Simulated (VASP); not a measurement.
# NbH2 (R3m) in VASP: single point with r2SCAN

Aim: the single point of NbH2 with r2SCAN.

Program: VASP 6.6.1. These are calculated values, not measurements. Logs are shortened: lines on timing, memory, paths and dates and some standing lists are left out, and cuts for length are marked.

## (1) The cell of the first run

It takes space group R3m (No. 160, trigonal). The conventional cell has a = 3.231 Å, b = 3.231 Å, c = 7.914 Å, α = 90.00°, β = 90.00°, γ = 120.00°. Nb (site symmetry 3m) has 8 H at 1.58 to 2.18 Å within 2.2 Å. H (site symmetry 3m) has 4 Nb at 1.58 to 2.14 Å and 3 H at 2.18 Å within 2.2 Å. H (site symmetry 3m) has 4 Nb at 1.92 to 2.18 Å and 6 H at 2.18 to 2.40 Å within 2.5 Å.

## (2) Single point, r2SCAN (shortest bond scaled by 0.8)

The input, POSCAR:

```
NbH2
1.0
    0.0000000000      2.2845582332      2.2845582332
    2.2845582332      0.0000000000      2.2845582332
    2.2845582332      2.2845582332      0.0000000000
Nb H
1 2
Direct
   -0.0750000000      0.0250000000      0.0250000000
    0.3250000000      0.2250000000      0.2250000000
    0.7500000000      0.7500000000      0.7500000000
```

The input, INCAR.step1:

```
SYSTEM = NbH2
PREC = Accurate ; ENCUT = 550
ISMEAR = -1 ; SIGMA = 0.05
LREAL = .FALSE. ; LASPH = .TRUE.
NELM = 120 ; NBANDS = 14
GGA = PE ; ALGO = Normal
EDIFF = 1E-5 ; LWAVE = .TRUE.
LCHARG = .FALSE. ; GGA_COMPAT = .FALSE.
```

The input, INCAR.step2:

```
SYSTEM = NbH2
PREC = Accurate ; ENCUT = 550
EDIFF = 1E-6 ; ISMEAR = -1
SIGMA = 0.05 ; LREAL = .FALSE.
LASPH = .TRUE. ; NELM = 120
ALGO = Normal ; ISIF = 2
LWAVE = .FALSE. ; LCHARG = .TRUE.
METAGGA = R2SCAN ; LMIXTAU = .TRUE.
LELF = .TRUE. ; LVHAR = .TRUE.
NBANDS = 14 ; ISTART = 1
GGA_COMPAT = .FALSE.
```

The input, KPOINTS:

```
Automatic mesh
0
G
  10 10 10
  0 0 0
```

Potentials or basis: VASP PAW PBE potentials, release 64 (Nb_sv, H).

Run with:

```
$ cat potpaw_PBE.64/Nb_sv/POTCAR potpaw_PBE.64/H/POTCAR > POTCAR
$ cp INCAR.step1 INCAR
$ mpirun -np 1 vasp_std > vasp.out
$ cp INCAR.step2 INCAR
$ mpirun -np 1 vasp_std > vasp.out
```

OUTCAR:

```text
SYSTEM = NbH2
   PREC = Accurate
   ENCUT = 550
   EDIFF = 1E-6
   ISMEAR = -1
   LREAL = .FALSE.
   LASPH = .TRUE.
   NELM = 120
   ISIF = 2
   METAGGA = R2SCAN
   ISTART = 1

 ion  position               nearest neighbor table
   1  0.925  0.025  0.025-   2 1.58   3 1.92   3 1.92   3 1.92
   2  0.325  0.225  0.225-   1 1.58
   3  0.750  0.750  0.750-   1 1.92   1 1.92   1 1.92

  LATTYP: Found a face centered cubic cell.
 ALAT       =     4.5691164664

  Lattice vectors:

 A1 = (   0.0000000000,   2.2845582332,   2.2845582332)
 A2 = (   2.2845582332,   0.0000000000,   2.2845582332)
 A3 = (   2.2845582332,   2.2845582332,   0.0000000000)

Analysis of symmetry for initial positions (statically):
=====================================================================
 Subroutine PRICEL returns:
 Original cell was already a primitive cell.

 Routine SETGRP: Setting up the symmetry group for a
 face centered cubic supercell.

 Subroutine GETGRP returns: Found  6 space group operations
 (whereof  6 operations were pure point group operations)
 out of a pool of 48 trial point group operations.

The static configuration has the point symmetry C_3v.

Analysis of symmetry for dynamics (positions and initial velocities):
=====================================================================
 Subroutine PRICEL returns:
 Original cell was already a primitive cell.

 Routine SETGRP: Setting up the symmetry group for a
 face centered cubic supercell.

 Subroutine GETGRP returns: Found  6 space group operations
 (whereof  6 operations were pure point group operations)
 out of a pool of 48 trial point group operations.

The dynamic configuration has the point symmetry C_3v.

 Subroutine INISYM returns: Found  6 space group operations
 (whereof  6 operations are pure point group operations),
 and found     1 'primitive' translations

----------------------------------------------------------------------------------------

                                     Primitive cell

  volume of cell :      23.8472

  direct lattice vectors                    reciprocal lattice vectors
     0.000000000  2.284558233  2.284558233    -0.218860694  0.218860694  0.218860694
     2.284558233  0.000000000  2.284558233     0.218860694 -0.218860694  0.218860694
     2.284558233  2.284558233  0.000000000     0.218860694  0.218860694 -0.218860694

  length of vectors
     3.230853237  3.230853237  3.230853237     0.379077841  0.379077841  0.379077841

  position of ions in fractional coordinates (direct lattice)
     0.925000000  0.025000000  0.025000000
     0.325000000  0.225000000  0.225000000
     0.750000000  0.750000000  0.750000000

  ion indices of the primitive-cell ions
   primitive index   ion index
                 1           1
                 2           2
                 3           3

----------------------------------------------------------------------------------------

 KPOINTS: Automatic mesh

Automatic generation of k-mesh.
 Grid dimensions read from file:
 generate k-points for:   10   10   10

 Generating k-lattice:

  Cartesian coordinates                     Fractional coordinates (reciprocal lattice)
    -0.021886069  0.021886069  0.021886069     0.100000000  0.000000000  0.000000000
     0.021886069 -0.021886069  0.021886069     0.000000000  0.100000000  0.000000000
     0.021886069  0.021886069 -0.021886069     0.000000000  0.000000000  0.100000000

  Length of vectors
     0.037907784  0.037907784  0.037907784

  Shift w.r.t. Gamma in fractional coordinates (k-lattice)
     0.000000000  0.000000000  0.000000000

 Subroutine IBZKPT returns following result:
 ===========================================

 Found    116 irreducible k-points:

 Following reciprocal coordinates:
            Coordinates               Weight
  0.000000  0.000000  0.000000      1.000000
  0.100000  0.000000  0.000000      2.000000
  0.000000  0.100000  0.000000      6.000000
  0.200000  0.000000  0.000000      2.000000
  0.000000  0.200000  0.000000      6.000000
  0.300000  0.000000  0.000000      2.000000
[... 16 lines left out ...]
  0.000000  0.500000  0.100000     12.000000
  0.100000  0.000000  0.500000      6.000000
 [... further k-points ...]
   k-points           NKPTS =    116   k-points in BZ     NKDIM =    116   number of bands    NBANDS=     14
   number of dos      NEDOS =    301   number of ions     NIONS =      3
   total plane-waves  NPLWV =  21952
   dimension x,y,z NGX =    28 NGY =   28 NGZ =   28
   dimension x,y,z NGXF=    56 NGYF=   56 NGZF=   56
   ions per type =               1   2
   NGX,Y,Z   is equivalent  to a cutoff of  14.41, 14.41, 14.41 a.u.
   NGXF,Y,Z  is equivalent  to a cutoff of  28.82, 28.82, 28.82 a.u.
 SYSTEM =  NbH2
   PREC   = accura    normal or accurate (medium, high low for compatibility)
   ISTART =      1    job   : 0-new  1-cont  2-samecut
   ICHARG =      0    charge: 1-file 2-atom 10-const
   ISPIN  =      1    spin polarized calculation?
   LNONCOLLINEAR =      F non collinear calculations
   LSORBIT =      F    spin-orbit coupling
   LASPH  =      T    aspherical Exc in radial PAW
   ENCUT  =  550.0 eV  40.42 Ry    6.36 a.u.   6.18  6.18  6.18*2*pi/ulx,y,z
   NELM   =    120;   NELMIN=  2; NELMDL=  0     # of ELM steps
   EDIFF  = 0.1E-05   stopping-criterion for ELM
   LREAL  =      F    real-space projection
   EDIFFG = 0.1E-04   stopping-criterion for IOM
   NSW    =      0    number of steps for IOM
   IBRION =     -1    ionic relax: 0-MD 1-quasi-New 2-CG
   NFREE  =      0    steps in history (QN), initial steepest desc. (CG)
   ISIF   =      2    stress and relaxation
   ISYM   =      2    0-nonsym 1-usesym 2-fastsym
   POTIM  = 0.5000    time-step for ionic-motion
   TEBEG  =    0.0;   TEEND  =   0.0 temperature during run
   PSTRESS=    0.0 pullay stress
   NELECT =      15.0000    total number of electrons
   NUPDOWN=      -1.0000    fix difference up-down
   EMIN   =  10.00;   EMAX   =-10.00  energy-range for DOS
   EFERMI =   0.00;   METHOD = LEGACY
   ISMEAR =    -1;   SIGMA  =   0.05  broadening in eV -4-tet -1-fermi 0-gaus
   EFERMI_NEDOS =   21; number of points for ismear=-14 and -15
   IALGO  =     38    algorithm
   IMIX   =      4    mixing-type and parameters
     AMIX     =   0.40;   BMIX     =  1.00
     AMIX_MAG =   1.60;   BMIX_MAG =  1.00
  volume/ion in A,a.u.               =       7.95        53.64
  Fermi-wavevector in a.u.,A,eV,Ry     =   1.402683  2.650687 26.769748  1.967521
  Thomas-Fermi vector in A             =   2.525421
   LORBIT       =      0    0 simple, 1 ext, 2 COOP (PROOUT), +10 PAW based schemes
   METAGGA = R2SCAN    functional components
   LHFCALC =     F    Hartree Fock is set to
   AEXX    =    0.0000 exact exchange contribution
   IVDW    =     0    specifies the selected vdW correction
   LEPSILON=     F    determine dielectric tensor
   LRPA    =     F    only Hartree local field effects (RPA)
 non-spin polarized calculation
  energy-cutoff  :      550.00
  volume of cell :       23.85
 maximum number of plane-waves:       725
 NGX is ok and might be reduce to    28
   NGX = 13   NGY = 13   NGZ = 13

 number of electron      15.0000000 magnetization

 Free energy of the ion-electron system (eV)
  ---------------------------------------------------
  ext. energy  EPLUGINS =         0.00000000
  ---------------------------------------------------
  free energy    TOTEN  =       -31.86893491 eV

  energy without entropy =      -31.86365575  energy(sigma->0) =      -31.86629533

 E-fermi :   9.9471     XC(G=0): -12.8756

 val. band max:        9.9260719444   @ k =   0.2000   0.0000   0.3000
 cond. band min:       9.9843458191   @ k =   0.4000   0.2000   0.0000
 fundamental gap:      0.0582738747
 Fermi energy:         9.9470869739

 k-point     1 :       0.0000    0.0000    0.0000
  band No.  band energies     occupation
      1     -47.3455      2.00000
      2     -22.5237      2.00000
      3     -22.3757      2.00000
      4     -22.3757      2.00000
      5      -1.2084      2.00000
      6       5.8778      2.00000
      7       8.6764      2.00000
      8       8.6764      2.00000
      9      11.2550      0.00000
     10      11.2550      0.00000
     11      11.5344      0.00000
     12      22.0088      0.00000
     13      24.0112      0.00000
     14      24.0112      0.00000

 k-point     2 :       0.1000    0.0000    0.0000
  band No.  band energies     occupation
      1     -47.3365      2.00000
      2     -22.5994      2.00000
      3     -22.3844      2.00000
      4     -22.3844      2.00000
      5      -0.9004      2.00000
      6       5.2946      2.00000
      7       8.8243      2.00000
      8       8.8243      2.00000
      9      11.1393      0.00000
     10      11.1393      0.00000
     11      12.4804      0.00000
     12      20.6743      0.00000
     13      24.5532      0.00000
     14      24.5532      0.00000

 k-point     3 :       0.0000    0.1000    0.0000
  band No.  band energies     occupation
      1     -47.3368      2.00000
      2     -22.5457      2.00000
      3     -22.4345      2.00000
      4     -22.3841      2.00000
      5      -0.9401      2.00000
      6       5.5091      2.00000
      7       8.5227      2.00000
      8       8.8051      2.00000
      9      11.1292      0.00000
     10      11.1549      0.00000
     11      12.5277      0.00000
     12      20.9236      0.00000
     13      24.0629      0.00000
     14      24.5556      0.00000

 k-point     4 :       0.2000    0.0000    0.0000
  band No.  band energies     occupation
      1     -47.3131      2.00000
      2     -22.7933      2.00000
      3     -22.4070      2.00000
      4     -22.4070      2.00000
      5      -0.0774      2.00000
      6       4.2943      2.00000
      7       9.1026      2.00000
      8       9.1026      2.00000
      9      11.0474      0.00000
     10      11.0474      0.00000
     11      14.4103      0.00000
     12      19.1047      0.00000
     13      23.9510      0.00000
     14      25.9846      0.00000

 k-point     5 :       0.0000    0.2000    0.0000
  band No.  band energies     occupation
      1     -47.3142      2.00000
      2     -22.6696      2.00000
      3     -22.5187      2.00000
      4     -22.4061      2.00000
      5      -0.2341      2.00000
      6       4.7295      2.00000
      7       8.5980      2.00000
      8       9.0266      2.00000
      9      10.9764      0.00000
     10      11.1072      0.00000
     11      14.3663      0.00000
[... 276 lines left out ...]
 k-point    22 :       0.5000    0.1000    0.0000
  band No.  band energies     occupation
      1     -47.2486      2.00000
      2     -23.2455      2.00000
      3     -22.5093      2.00000
      4     -22.4799      2.00000
      5       1.4615      2.00000
      6       4.3032      2.00000
      7       8.4378      2.00000
      8       9.0767      2.00000
      9      12.6192      0.00000
     10      12.7381      0.00000
     11      14.9468      0.00000
     12      17.5422      0.00000
     13      21.0976      0.00000
     14      22.5775      0.00000

 k-point    23 :       0.0000    0.5000    0.1000
  band No.  band energies     occupation
      1     -47.2515      2.00000
      2     -23.0871      2.00000
      3     -22.6191      2.00000
      4     -22.4974      2.00000
      5       1.3416      2.00000
      6       4.2307      2.00000
      7       8.3666      2.00000
      8       8.9639      2.00000
      9      12.2948      0.00000
     10      12.8655      0.00000
     11      16.0812      0.00000
     12      16.7294      0.00000
     13      20.4042      0.00000
     14      22.8555      0.00000

 k-point    24 :       0.1000    0.0000    0.5000
  band No.  band energies     occupation
      1     -47.2515      2.00000
      2     -23.0781      2.00000
      3     -22.6481      2.00000
      4     -22.4775      2.00000
      5       1.3766      2.00000
      6       4.1669      2.00000
      7       8.3746      2.00000
      8       8.9685      2.00000
      9      12.4324      0.00000
     10      12.7520      0.00000
     11      16.0600      0.00000
     12      16.7534      0.00000
     13      20.3628      0.00000
     14      22.9223      0.00000

 [... further k-points ...]

------------------------ aborting loop because EDIFF is reached ----------------------------------------

  FORCE on cell =-STRESS in cart. coord.  units (eV):
  Direction    XX          YY          ZZ          XY          YZ          ZX
  --------------------------------------------------------------------------------------
  -------------------------------------------------------------------------------------
  Total        1.0196137      1.0196137      1.0196137     -1.5740775      1.5740775     -1.5740775
  in kB       68.5029927     68.5029927     68.5029927   -105.7547803    105.7547803   -105.7547803
  external PRESSURE =      68.5029927 kB  Pullay stress =       0.0000000 kB

 VOLUME and BASIS-vectors are now :
 -----------------------------------------------------------------------------
  energy-cutoff  :      550.00
  volume of cell :       23.85
      direct lattice vectors                 reciprocal lattice vectors
     0.000000000  2.284558233  2.284558233    -0.218860694  0.218860694  0.218860694
     2.284558233  0.000000000  2.284558233     0.218860694 -0.218860694  0.218860694
     2.284558233  2.284558233  0.000000000     0.218860694  0.218860694 -0.218860694

 POSITION                                       TOTAL-FORCE (eV/Angst)
 -----------------------------------------------------------------------------------
      0.11423      2.17033      2.17033        -2.888067      2.888067      2.888067
      1.02805      1.25651      1.25651         2.618713     -2.618713     -2.618713
      3.42684      3.42684      3.42684         0.269354     -0.269354     -0.269354
 -----------------------------------------------------------------------------------
    total drift:                                0.000204     -0.000204     -0.000204

  FREE ENERGIE OF THE ION-ELECTRON SYSTEM (eV)
  ---------------------------------------------------
  free  energy   TOTEN  =       -31.8689349119 eV

  energy  without entropy=      -31.8636557531  energy(sigma->0) =      -31.86629533
```

It took 3.2 min on 1 thread of Intel Xeon (Emerald Rapids), shared host; peak memory 0.19 GiB.

What came out:

```
Free energy            : -31.8689 eV
Pressure               : 6.9 GPa
Largest force          : 5.002 eV/Å
Band gap on the k mesh : zero (an odd number of electrons rules out a gap without spin polarisation)
```

Forces on the atoms (eV/Å):
```
Nb  -2.888  2.888  2.888
H    2.619 -2.619 -2.619
H    0.269 -0.269 -0.269
```

Caveat: the cell differs from its parent crystal (shortest bond scaled by 0.8); the cell stands under pressure; the PAW data sets were made with another functional, which shifts forces and pressure a little; an odd number of electrons without spin polarisation forces a metal; a magnetic or distorted state may lie lower.

The gap in the log of VASP goes by the Fermi energy; the results here count the filled bands.